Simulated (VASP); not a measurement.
Set up this calculation in VASP 6.6.1, as the native input.

- Task: single point
- Functional: r2SCAN
- Potentials or basis: VASP PAW PBE potentials, release 64 (Pb_d, Te)
- Cutoff: 520 eV
- k mesh: 6 × 6 × 4
- Occupations: gaussian, width 0.01 eV
- Spin: no spin polarisation
- Dipole correction: no
- Further INCAR settings: ALGO = Normal; EDIFF = 1e-06; NBANDS = 28

TePb:

```xyz
4
Lattice="5.3862 0.0000 0.0000 -2.6931 4.6646 0.0000 0.0000 0.0000 6.4411" Properties=species:S:1:pos:R:3 pbc="T T T"
Pb    0.0000    3.1097   -0.3996
Pb    2.6931    1.5549    2.8210
Te    0.0000    3.1097    2.8150
Te    2.6931    1.5549    6.0356
```

These files were run (other wordings do the same):

POSCAR

```
TePb
1.0
    5.3861634820      0.0000000000      0.0000000000
   -2.6930817410      4.6645544044      0.0000000000
    0.0000000000      0.0000000000      6.4411278297
Pb Te
2 2
Direct
    0.3333333333      0.6666666667     -0.0620409686
    0.6666666667      0.3333333333      0.4379590314
    0.3333333333      0.6666666667      0.4370409686
    0.6666666667      0.3333333333      0.9370409686
```

INCAR.step1

```
PREC     = Accurate       # precision mode
ENCUT    = 520            # plane-wave cutoff, eV
ISMEAR   = 0              # smearing method
SIGMA    = 0.01           # smearing width, eV
LREAL    = F              # projectors in reciprocal space
LASPH    = T              # aspherical terms in the spheres
NELM     = 60             # most SCF steps
NBANDS   = 28             # bands
GGA      = PE             # functional
ALGO     = Normal         # electronic algorithm
EDIFF    = 1E-4           # SCF threshold, eV
LWAVE    = T              # write WAVECAR
LCHARG   = F              # write CHGCAR
```

INCAR.step2

```
PREC     = Accurate       # precision mode
ENCUT    = 520            # plane-wave cutoff, eV
EDIFF    = 1E-6           # SCF threshold, eV
ISMEAR   = 0              # smearing method
SIGMA    = 0.01           # smearing width, eV
LREAL    = F              # projectors in reciprocal space
LASPH    = T              # aspherical terms in the spheres
NELM     = 60             # most SCF steps
ALGO     = Normal         # electronic algorithm
ISIF     = 2              # what is computed and relaxed
LWAVE    = F              # write WAVECAR
LCHARG   = F              # write CHGCAR
METAGGA  = R2SCAN         # meta-GGA
LMIXTAU  = T            
NBANDS   = 28             # bands
ISTART   = 1
```

KPOINTS

```
regular mesh
0
Gamma
  6 6 4
```

Potentials or basis: VASP PAW PBE potentials, release 64 (Pb_d, Te).

Command:

```console
$ cat potpaw_PBE.64/Pb_d/POTCAR potpaw_PBE.64/Te/POTCAR > POTCAR
$ cp INCAR.step1 INCAR
$ mpirun -np 1 vasp_std > vasp.out
$ cp INCAR.step2 INCAR
$ mpirun -np 1 vasp_std > vasp.out
```

It gave:

| Item | Value |
| --- | --- |
| Pressure | 2.2 GPa |
| Largest force | 0.004 eV/Å |
| Band gap on the k mesh | 1.23 eV (least direct gap 1.28 eV) |

Caveat: the structure was generated, so it needn't be the stable form of TePb; the PAW data sets were made with another functional, which shifts forces and pressure a little; spin-orbit coupling is left out, which moves the levels of the heavy elements.

Run time: 2.7 min on 1 thread of Intel(R) Xeon(R) Platinum 8488C (Sapphire Rapids), on a shared host, peak memory 0.34 GiB.
